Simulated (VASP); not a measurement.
Input of a VASP 6.6.1 run:

Contents of INCAR:

```
SYSTEM = InBiSe4
PREC = Accurate ; ENCUT = 500
EDIFF = 1E-6 ; ISMEAR = 0
SIGMA = 0.2 ; LREAL = .FALSE.
LASPH = .TRUE. ; NELM = 120
ALGO = Normal ; ISIF = 2
LWAVE = .FALSE. ; LCHARG = .FALSE.
GGA = PE ; NBANDS = 64
GGA_COMPAT = .FALSE.
```

The input KPOINTS:

```
Automatic mesh
0
G
  6 4 2
  0 0 0
```

File POSCAR:

```
InBiSe4
1.0
    2.0696812604     -3.5847930985      0.0000000000
   -6.2090437812     -3.5847930985      0.0000000000
    0.0000000000      0.0000000000    -10.6205568440
In Bi Se
2 2 8
Direct
    0.0000000000      1.0000000000      1.0000000000
    0.5000000000      0.5000000000      1.0000000000
    0.0000000000      1.0000000000      0.5000000000
    0.5000000000      0.5000000000      0.5000000000
    0.5000000000      0.8333333333      0.8604569887
    1.0000000000      0.3333333333      0.8604569887
    1.0000000000      0.6666666667      0.1395430113
    0.5000000000      0.1666666667      0.1395430113
    0.5000000000      0.8333333333      0.3385338224
    1.0000000000      0.3333333333      0.3385338224
    1.0000000000      0.6666666667      0.6614661776
    0.5000000000      0.1666666667      0.6614661776
```

Potentials or basis: VASP PAW PBE potentials, release 64 (In_d, Bi_d, Se).

Command:

```sh
$ cat potpaw_PBE.64/In_d/POTCAR potpaw_PBE.64/Bi_d/POTCAR potpaw_PBE.64/Se/POTCAR > POTCAR
$ mpirun -np 1 vasp_std > vasp.out
```

Estimate the largest force.

0.012 eV/Å.

Predict the band gap on the k mesh.

zero (bands 52 and 53 overlap by 0.39 eV).

Estimate the pressure.

0.1 GPa.

Forces on the atoms (eV/Å):
```
In   0.000  0.000  0.000
In   0.000  0.000  0.000
Bi   0.000  0.000  0.000
Bi   0.000  0.000  0.000
Se   0.005  0.003  0.010
Se   0.005  0.003  0.010
Se  -0.005 -0.003 -0.010
Se  -0.005 -0.003 -0.010
Se   0.006  0.003  0.006
Se   0.006  0.003  0.006
Se  -0.006 -0.003 -0.006
Se  -0.006 -0.003 -0.006
```

Caveat: spin-orbit coupling is left out, which moves the levels of the heavy elements.

Time and hardware: the PBE single point behind this (12 atoms in its input) took 6.4 min on one MPI rank of virtual AMD Turin. The host was shared, so the time is rough.
